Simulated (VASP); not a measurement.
# Li8Nb7WO24 (a cell with a defect) in VASP: electric field gradients with PBE

Aim: the electric field gradients of Li8Nb7WO24 (a cell with a defect) with PBE.

Program: VASP 6.6.1. These are calculated values, not measurements. Logs are shortened: lines on timing, memory, paths and dates and some standing lists are left out, and cuts for length are marked.

## (1) The cell of the first run

The cell holds a defect, 40 atoms: a = 5.550 Å, b = 11.101 Å, c = 11.101 Å, α = 55.75°, β = 55.75°, γ = 55.75°.

## (2) Electric field gradients, PBE, collinear spin

Contents of INCAR:

```
SYSTEM = Li8Nb7WO24
ALGO = Normal
EDIFF = 1E-8
ENCUT = 650
GGA = PE
GGA_COMPAT = .FALSE.
ISIF = 2
ISMEAR = -1
ISPIN = 2
LASPH = .TRUE.
LCHARG = .FALSE.
LEFG = .TRUE.
LMAXMIX = 4
LORBIT = 11
LREAL = .FALSE.
LWAVE = .FALSE.
MAGMOM = 0 0 0 0 0 0 0 0 0.03 0.01 0.02 0.02 0.01 0.06 0.01 0 0 0 0 0 0 0 0 -0.01 0.02 0.02 0.02 0 0 0 0 0 0 0.01 0 0 0 0 0 0.31
NBANDS = 166
NELM = 200
NUPDOWN = 1.0
PREC = Accurate
SIGMA = 0.01
```

Contents of KPOINTS:

```
Automatic mesh
0
Gamma
  1 1 1
  0.25 0.25 0.25
```

Contents of POSCAR:

```
Li8Nb7WO24
1.0
    2.5949501352      1.4981951591      4.6722232478
   -5.1899002704      2.9963903182      9.3444464955
    0.0000000000     -5.9927806363      9.3444464955
Li Nb O W
8 7 24 1
Direct
    0.7183582900      0.3591791400      0.3591791400
    0.2183582900      0.1091791400      0.1091791400
    0.7183582900      0.3591791400      0.8591791400
    0.2183582900      0.1091791400      0.6091791400
    0.7183582900      0.8591791400      0.3591791400
    0.2183582900      0.6091791400      0.1091791400
    0.7183582900      0.8591791400      0.8591791400
    0.2183582900      0.6091791400      0.6091791400
    0.9994820100      0.4997410100      0.4997410100
    0.4994820100      0.2497410100      0.2497410100
    0.9994820100      0.4997410100      0.9997410100
    0.9994820100      0.9997410100      0.4997410100
    0.4994820100      0.7497410100      0.2497410100
    0.9994820100      0.9997410100      0.9997410100
    0.4994820100      0.7497410100      0.7497410100
    0.2789058900      0.3209637500      0.4447556600
    0.6419275000      0.4447556600      0.1394529400
    0.8895113200      0.1394529400      0.3209637500
    0.3895113200      0.0709637500      0.3894529400
    0.7789058900      0.1947556600      0.0709637500
    0.1419275000      0.3894529400      0.1947556600
    0.2789058900      0.3209637500      0.9447556600
    0.6419275000      0.4447556600      0.6394529400
    0.8895113200      0.1394529400      0.8209637500
    0.3895113200      0.0709637500      0.8894529400
    0.7789058900      0.1947556600      0.5709637500
    0.1419275000      0.3894529400      0.6947556600
    0.2789058900      0.8209637500      0.4447556600
    0.6419275000      0.9447556600      0.1394529400
    0.8895113200      0.6394529400      0.3209637500
    0.3895113200      0.5709637500      0.3894529400
    0.7789058900      0.6947556600      0.0709637500
    0.1419275000      0.8894529400      0.1947556600
    0.2789058900      0.8209637500      0.9447556600
    0.6419275000      0.9447556600      0.6394529400
    0.8895113200      0.6394529400      0.8209637500
    0.3895113200      0.5709637500      0.8894529400
    0.7789058900      0.6947556600      0.5709637500
    0.1419275000      0.8894529400      0.6947556600
    0.4994820100      0.2497410100      0.7497410100
```

Potentials or basis: VASP PAW PBE potentials, release 64 (Li_sv, Nb_sv, O, W_sv).

The run is started by

```
$ cat potpaw_PBE.64/Li_sv/POTCAR potpaw_PBE.64/Nb_sv/POTCAR potpaw_PBE.64/O/POTCAR potpaw_PBE.64/W_sv/POTCAR > POTCAR
$ mpirun -np 1 vasp_std > vasp.out
```

OUTCAR:

```text
SYSTEM = Li8Nb7WO24
   EDIFF = 1E-8
   ENCUT = 650
   GGA = PE
   ISIF = 2
   ISMEAR = -1
   ISPIN = 2
   LASPH = .TRUE.
   LORBIT = 11
   LREAL = .FALSE.
   NELM = 200
   NUPDOWN = 1.0
   PREC = Accurate

 ion  position               nearest neighbor table
   1  0.718  0.359  0.359-  21 2.08  26 2.08  31 2.08  16 2.27  18 2.27  17 2.27
   2  0.218  0.109  0.109-  29 2.08  22 2.08  18 2.08  20 2.27  25 2.27  33 2.27
   3  0.718  0.359  0.859-  27 2.08  20 2.08  37 2.08  22 2.27  24 2.27  23 2.27
   4  0.218  0.109  0.609-  35 2.08  16 2.08  24 2.08  26 2.27  19 2.27  39 2.27
   5  0.718  0.859  0.359-  33 2.08  38 2.08  19 2.08  28 2.27  30 2.27  29 2.27
   6  0.218  0.609  0.109-  17 2.08  34 2.08  30 2.08  32 2.27  37 2.27  21 2.27
   7  0.718  0.859  0.859-  39 2.08  32 2.08  25 2.08  34 2.27  36 2.27  35 2.27
   8  0.218  0.609  0.609-  23 2.08  28 2.08  36 2.08  38 2.27  31 2.27  27 2.27
   9  0.999  0.500  0.500-  23 1.88  30 1.88  16 1.88  38 2.16  27 2.16  31 2.16
  10  0.499  0.250  0.250-  21 1.88  19 1.88  20 1.88  16 2.16  17 2.16  18 2.16
  11  0.999  0.500  1.000-  17 1.88  36 1.88  22 1.88  32 2.16  21 2.16  37 2.16
  12  0.999  1.000  0.500-  35 1.88  18 1.88  28 1.88  26 2.16  39 2.16  19 2.16
  13  0.499  0.750  0.250-  33 1.88  31 1.88  32 1.88  28 2.16  29 2.16  30 2.16
  14  0.999  1.000  1.000-  29 1.88  24 1.88  34 1.88  20 2.16  33 2.16  25 2.16
  15  0.499  0.750  0.750-  39 1.88  37 1.88  38 1.88  34 2.16  35 2.16  36 2.16
  16  0.279  0.321  0.445-   9 1.88   4 2.08  10 2.16   1 2.27
  17  0.642  0.445  0.139-  11 1.88   6 2.08  10 2.16   1 2.27
[... 20 lines left out ...]
  38  0.779  0.695  0.571-  15 1.88   5 2.08   9 2.16   8 2.27
  39  0.142  0.889  0.695-  15 1.88   7 2.08  12 2.16   4 2.27
  40  0.499  0.250  0.750-  27 1.88  25 1.88  26 1.88  22 2.16  23 2.16  24 2.16

  LATTYP: Found a base centered monoclinic cell.
 ALAT       =    15.1977748150
 B/A-ratio  =     0.6829815988
 C/A-ratio  =     0.3652177897
 COS(beta)  =    -0.0918250334

  Lattice vectors:

 A1 = (   7.7848504056,  -1.4981951591,  -4.6722232477)
 A2 = (   2.5949501352,   7.4909757954,  -4.6722232477)
 A3 = (   2.5949501352,   1.4981951591,   4.6722232478)

Analysis of symmetry for initial positions (statically):
=====================================================================
 Subroutine PRICEL returns:
 Original cell was already a primitive cell.

 Routine SETGRP: Setting up the symmetry group for a
 base centered monoclinic supercell.

 Subroutine GETGRP returns: Found  1 space group operations
 (whereof  1 operations were pure point group operations)
 out of a pool of  4 trial point group operations.

The static configuration has the point symmetry C_1 .

Analysis of symmetry for dynamics (positions and initial velocities):
=====================================================================
 Subroutine PRICEL returns:
 Original cell was already a primitive cell.

 Routine SETGRP: Setting up the symmetry group for a
 base centered monoclinic supercell.

 Subroutine GETGRP returns: Found  1 space group operations
 (whereof  1 operations were pure point group operations)
 out of a pool of  4 trial point group operations.

The dynamic configuration has the point symmetry C_1 .

Analysis of structural, dynamic, and magnetic symmetry:
=====================================================================
 Subroutine PRICEL returns:
 Original cell was already a primitive cell.

 Routine SETGRP: Setting up the symmetry group for a
 base centered monoclinic supercell.

 Subroutine GETGRP returns: Found  1 space group operations
 (whereof  1 operations were pure point group operations)
 out of a pool of  4 trial point group operations.

The overall configuration has the point symmetry C_1 .

 Subroutine INISYM returns: Found  1 space group operations
 (whereof  1 operations are pure point group operations),
 and found     1 'primitive' translations

----------------------------------------------------------------------------------------

                                     Primitive cell
[... 187 lines left out ...]
  free energy    TOTEN  =      -319.92043175 eV

  energy without entropy =     -319.91901173  energy(sigma->0) =     -319.91972174

 E-fermi :   3.4712     XC(G=0): -10.6841

 val. band max:        6.5015269297   @ k =   0.2500   0.2500   0.2500
 cond. band min:       6.5876137614   @ k =   0.2500   0.2500   0.2500
 fundamental gap:      0.0860868316
 Fermi energy:         6.5445563747

 spin component 1

 k-point     1 :       0.2500    0.2500    0.2500
  band No.  band energies     occupation
      1     -70.5579      1.00000
      2     -50.9514      1.00000
      3     -50.9502      1.00000
      4     -50.9394      1.00000
      5     -50.9215      1.00000
      6     -50.9131      1.00000
[... 140 lines left out ...]
    147       7.6570      0.00000
    148       7.7919      0.00000
 Fermi energy:         3.4711961587

 spin component 2

 k-point     1 :       0.2500    0.2500    0.2500
  band No.  band energies     occupation
      1     -70.2706      1.00000
      2     -50.9325      1.00000
      3     -50.9266      1.00000
      4     -50.9117      1.00000
      5     -50.8999      1.00000
      6     -50.8988      1.00000
[... 140 lines left out ...]
    147       7.7495      0.00000
    148       7.8244      0.00000
 [bands above 148 left out]

------------------------ aborting loop because EDIFF is reached ----------------------------------------

  FORCE on cell =-STRESS in cart. coord.  units (eV):
  Direction    XX          YY          ZZ          XY          YZ          ZX
  --------------------------------------------------------------------------------------
  -------------------------------------------------------------------------------------
  Total       -2.8404310     -2.5079165     -3.5916777      0.2842022     -0.0377391     -0.0495151
  in kB      -10.4390889     -9.2170390    -13.2000540      1.0444934     -0.1386979     -0.1819770
  external PRESSURE =     -10.9520606 kB  Pullay stress =       0.0000000 kB

 VOLUME and BASIS-vectors are now :
 -----------------------------------------------------------------------------
  energy-cutoff  :      650.00
  volume of cell :      435.95
      direct lattice vectors                 reciprocal lattice vectors
     2.594950135  1.498195159  4.672223248     0.192681930  0.111244964  0.071343623
    -5.189900270  2.996390318  9.344446495    -0.096340965  0.055622482  0.035671811
     0.000000000 -5.992780636  9.344446495    -0.000000000 -0.111244964  0.035671811

 POSITION                                       TOTAL-FORCE (eV/Angst)
 -----------------------------------------------------------------------------------
      0.00000      0.00000     10.06899        -0.030972      0.067961     -0.026936
      0.00000      0.00000      3.06066         0.005927     -0.064524      0.018414
      0.00000     -2.99639     14.74121        -0.039638     -0.068333     -0.020042
      0.00000     -2.99639      7.73288         0.056282     -0.002477      0.006298
     -2.59495      1.49820     14.74121        -0.001700      0.015590     -0.009875
     -2.59495      1.49820      7.73288        -0.012586      0.012546      0.005851
[... 32 lines left out ...]
     -4.24788     -1.28573     15.46667        -0.068401      0.005912     -0.011088
     -0.00000     -2.99639     11.67330        -0.005395     -0.080510      1.315585
 -----------------------------------------------------------------------------------
    total drift:                                0.000007     -0.000016     -0.003203

  FREE ENERGIE OF THE ION-ELECTRON SYSTEM (eV)
  ---------------------------------------------------
  free  energy   TOTEN  =      -319.9204317511 eV

  energy  without entropy=     -319.9190117322  energy(sigma->0) =     -319.91972174

 Electric field gradients (V/A^2)
---------------------------------------------------------------------
 ion       V_xx      V_yy      V_zz      V_xy      V_xz      V_yz
---------------------------------------------------------------------
   1      -0.199    -0.104     0.303    -0.033     0.040    -0.028
   2      -0.205    -0.133     0.338    -0.003    -0.039    -0.032
   3      -0.219    -0.085     0.304     0.078     0.078     0.073
   4      -0.137    -0.211     0.349     0.017     0.068     0.006
   5      -0.173    -0.163     0.335    -0.000     0.003    -0.005
   6      -0.160    -0.182     0.342     0.008     0.011    -0.004
[... 32 lines left out ...]
  39     -11.666     2.951     8.715    -9.979    12.800    -2.929
  40     -92.779    28.002    64.777    29.675    72.217    -4.926
---------------------------------------------------------------------

 Electric field gradients after diagonalization (V/A^2)
 (convention: |V_zz| > |V_xx| > |V_yy|)
----------------------------------------------------------------------
 ion       V_xx      V_yy      V_zz     asymmetry (V_yy - V_xx)/ V_zz
----------------------------------------------------------------------
   1      -0.211    -0.098     0.309       0.368
   2      -0.208    -0.135     0.343       0.214
   3      -0.258    -0.075     0.333       0.552
   4      -0.215    -0.143     0.358       0.201
   5      -0.173    -0.163     0.336       0.029
   6      -0.185    -0.157     0.342       0.083
[... 32 lines left out ...]
  39      18.404     2.126   -20.530       0.793
  40      93.488    33.000  -126.488       0.478
----------------------------------------------------------------------

           NMR quadrupolar parameters

 Cq : quadrupolar parameter    Cq=e*Q*V_zz/h
 eta: asymmetry parameters     (V_yy - V_xx)/ V_zz
 Q  : nuclear electric quadrupole moment in mb (millibarn)
----------------------------------------------------------------------
 ion       Cq(MHz)       eta       Q (mb)
----------------------------------------------------------------------
   1       0.001       0.368       1.000
   2       0.001       0.214       1.000
   3       0.001       0.552       1.000
   4       0.001       0.201       1.000
   5       0.001       0.029       1.000
   6       0.001       0.083       1.000
[... 32 lines left out ...]
  39      -0.050       0.793       1.000
  40      -0.306       0.478       1.000
----------------------------------------------------------------------

 total charge

# of ion       s       p       d       tot
------------------------------------------
    1        2.013   0.044   0.000   2.057
    2        2.013   0.044   0.000   2.056
    3        2.012   0.044   0.000   2.056
    4        2.012   0.044   0.000   2.056
    5        2.012   0.044   0.000   2.056
    6        2.013   0.044   0.000   2.057
[... 32 lines left out ...]
   39        1.565   3.498   0.000   5.063
   40        2.360   6.410   3.055  11.826
--------------------------------------------------
tot         71.505 133.579  17.762 222.846

 magnetization (x)

# of ion       s       p       d       tot
------------------------------------------
    1        0.000   0.000   0.000   0.000
    2        0.000  -0.000   0.000   0.000
    3       -0.000  -0.000   0.000  -0.000
    4       -0.000  -0.000   0.000  -0.000
    5       -0.000   0.000   0.000   0.000
    6        0.000   0.000   0.000   0.000
[... 32 lines left out ...]
   39        0.000  -0.001   0.000  -0.001
   40        0.008   0.005   0.532   0.545
--------------------------------------------------
tot          0.014   0.049   0.782   0.845
```

Run time: 46 min. Hardware: 1 thread of Intel Xeon 8259CL, shared host; peak memory 1.4 GiB.

Results:

```yaml
Free_energy: -319.9204 eV
Pressure: -1.1 GPa
Largest_force: 1.318 eV/Å
Net_moment: 1.00 μB per cell
Site_moments: Li +0.00, -0.00 (each value once); Nb +0.05, +0.01, +0.03, +0.02, +0.10 (each value once); O -0.00, +0.00, -0.01, +0.01, +0.02 (each value once); W +0.55 μB
Largest_electric_field_gradient_by_atom: Li +0.3, +0.4 (each value once); Nb +33.3, +32.8, +31.5, +30.0, +32.4, +37.2, +31.9; O -19.5, -20.8, +18.3, -18.6, -19.1, -20.0, +33.2, +32.3, +32.8, +27.7, +28.9, -31.1, -20.5, -22.3, -17.2, +19.0, +19.2, -20.1, -18.8, +18.6, -19.6 (each value once); W -126.5 V/Å²
Valence_electrons_inside_the_program's_atomic_spheres: Li 2.06; Nb 10.45, 10.44, 10.46 (each value once); O 5.06, 5.05 (each value once); W 11.83
```

Forces in eV/Å, atoms in the order of the input:
```
Li  -0.031  0.068 -0.027
Li   0.006 -0.065  0.018
Li  -0.040 -0.068 -0.020
Li   0.056 -0.002  0.006
Li  -0.002  0.016 -0.010
Li  -0.013  0.013  0.006
Li   0.047 -0.001 -0.027
Li  -0.038  0.016  0.022
Nb  -0.020  0.420  0.262
Nb  -0.001  0.087  0.116
Nb  -0.309 -0.081  0.298
Nb   0.217 -0.003 -0.113
Nb  -0.032  0.088  0.108
Nb  -0.018 -0.539  0.352
Nb  -0.133 -0.119  0.191
O   -0.003 -0.020 -0.001
O    0.015 -0.064 -0.052
O   -0.049  0.070 -0.045
O   -0.041 -0.067 -0.024
O   -0.002 -0.003 -0.014
O   -0.024  0.029 -0.061
O    0.433  0.427 -0.678
O    0.167 -0.553 -0.707
O   -0.606  0.383 -0.722
O   -0.156  0.556  0.127
O   -0.426 -0.322  0.293
O    0.564 -0.235  0.108
O    0.033 -0.006 -0.027
O   -0.040 -0.029 -0.133
O   -0.008 -0.008 -0.065
O    0.066 -0.095 -0.030
O    0.054  0.025 -0.070
O   -0.028  0.086 -0.046
O    0.174  0.087 -0.126
O   -0.040  0.008  0.026
O    0.069 -0.007 -0.037
O    0.081 -0.021 -0.079
O    0.148  0.004 -0.124
O   -0.068  0.006 -0.011
W   -0.005 -0.081  1.316
```

Stress tensor (GPa, compression positive):
```
-1.04  0.10 -0.02
 0.10 -0.92 -0.01
-0.02 -0.01 -1.32
```

Electric field gradients, principal values (V/Å²):
| atom | least | middle | greatest (by size) |
| --- | --- | --- | --- |
| 1 Li | -0.098 | -0.211 | 0.309 |
| 2 Li | -0.135 | -0.208 | 0.343 |
| 3 Li | -0.075 | -0.258 | 0.333 |
| 4 Li | -0.143 | -0.215 | 0.358 |
| 5 Li | -0.163 | -0.173 | 0.336 |
| 6 Li | -0.157 | -0.185 | 0.342 |
| 7 Li | -0.125 | -0.201 | 0.326 |
| 8 Li | -0.139 | -0.220 | 0.359 |
| 9 Nb | -12.581 | -20.698 | 33.280 |
| 10 Nb | -15.078 | -17.689 | 32.766 |
| 11 Nb | -10.425 | -21.056 | 31.481 |
| 12 Nb | -11.902 | -18.116 | 30.018 |
| 13 Nb | -14.427 | -18.012 | 32.439 |
| 14 Nb | -12.974 | -24.261 | 37.236 |
| 15 Nb | -13.696 | -18.226 | 31.921 |
| 16 O | 2.228 | 17.307 | -19.535 |
| 17 O | 2.181 | 18.621 | -20.801 |
| 18 O | -0.148 | -18.130 | 18.278 |
| 19 O | 0.561 | 18.014 | -18.575 |
| 20 O | 1.256 | 17.807 | -19.063 |
| 21 O | 1.616 | 18.398 | -20.014 |
| 22 O | -5.910 | -27.281 | 33.192 |
| 23 O | -4.007 | -28.307 | 32.315 |
| 24 O | -7.468 | -25.369 | 32.837 |
| 25 O | -11.247 | -16.427 | 27.674 |
| 26 O | -3.313 | -25.557 | 28.870 |
| 27 O | 2.863 | 28.257 | -31.120 |
| 28 O | 1.631 | 18.909 | -20.540 |
| 29 O | 4.281 | 18.065 | -22.346 |
| 30 O | 0.099 | 17.083 | -17.182 |
| 31 O | -0.402 | -18.641 | 19.042 |
| 32 O | 1.180 | 18.815 | -19.995 |
| 33 O | 2.348 | 18.489 | -20.837 |
| 34 O | -0.241 | -18.923 | 19.165 |
| 35 O | 1.324 | 18.743 | -20.068 |
| 36 O | 1.257 | 17.516 | -18.773 |
| 37 O | -0.633 | -17.999 | 18.633 |
| 38 O | 1.658 | 17.963 | -19.621 |
| 39 O | 2.126 | 18.404 | -20.530 |
| 40 W | 33.000 | 93.488 | -126.488 |

Caveat: the k points lie up to 1.14 Å⁻¹ apart, too coarse for converged energies, forces and pressures; without QUAD_EFG the Cq values of the log hold for a quadrupole moment of 1 mb, not for the nuclei; spin-orbit coupling is left out, which moves the levels of the heavy elements; the total moment is fixed, so each spin has its own Fermi level and the state may be an excited one.
